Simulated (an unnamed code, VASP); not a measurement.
Pt: VASP beside the unnamed code

Contents of INCAR:

```
PREC = Accurate
ENCUT = 520
EDIFF = 1E-6
ISMEAR = -1
SIGMA = 0.1
LREAL = F
LASPH = T
NELM = 60
ALGO = Normal
ISIF = 2
LWAVE = F
LCHARG = F
NBANDS = 11
```

The input KPOINTS:

```
Automatic mesh
0
Gamma
  23 23 23
```

Contents of POSCAR:

```
Pt
1.0
    0.0000000000      2.0224039724      2.0224039724
    2.0224039724      0.0000000000      2.0224039724
    2.0224039724      2.0224039724      0.0000000000
Pt
1
Direct
    0.0000000000      0.0000000000      0.0000000000
```

Input for the unnamed code:

```yaml
crystal:
  lattice:
    - [0.0, 2.0224039724, 2.0224039724]
    - [2.0224039724, 0.0, 2.0224039724]
    - [2.0224039724, 2.0224039724, 0.0]
  atoms:
    - { symbol: Pt, position: [0.0, 0.0, 0.0] }
hamiltonian:
  xc: lda
  pseudopotentials:
    kind: paw
    paw:
      Pt: "pseudopotentials/Pt.paw"
basis:
  ecutwfc: 420
  fft_grid_basis: typed
kpoints:
  mp_grid: { grid: [23, 23, 23], shift: [0, 0, 0] }
magnetization:
  spin_polarized: false
scf:
  occupations: { method: fermi_dirac, width: 0.1 }
output:
  stress: true
```

Alike in both runs: task single point; functional LDA; k mesh 23 × 23 × 23; occupations fermi-dirac, width 0.1 eV; no spin polarisation.

|  | VASP | unnamed code |
| --- | --- | --- |
| version | VASP 6.6.1 | unnamed code |
| potentials or method | VASP PAW LDA potentials, release 64 (Pt), cutoff 520 eV | plane waves (420 eV) with PAW, scalar-relativistic |
| valence electrons in the cell | 10 | 18 |

VASP gave:

```
pressure (GPa) : -24.9
```

Problem. What did the unnamed code give for the same quantities?

Solution. Pressure (GPa): -25.4.

LDA's correlation is that of Perdew and Zunger in VASP and of Perdew and Wang (1992) in the unnamed code. VASP's potentials hold 10 valence electrons a cell and the unnamed code's 18, so a difference there can come from the potentials and not from the codes.

Spin-orbit coupling is off throughout.
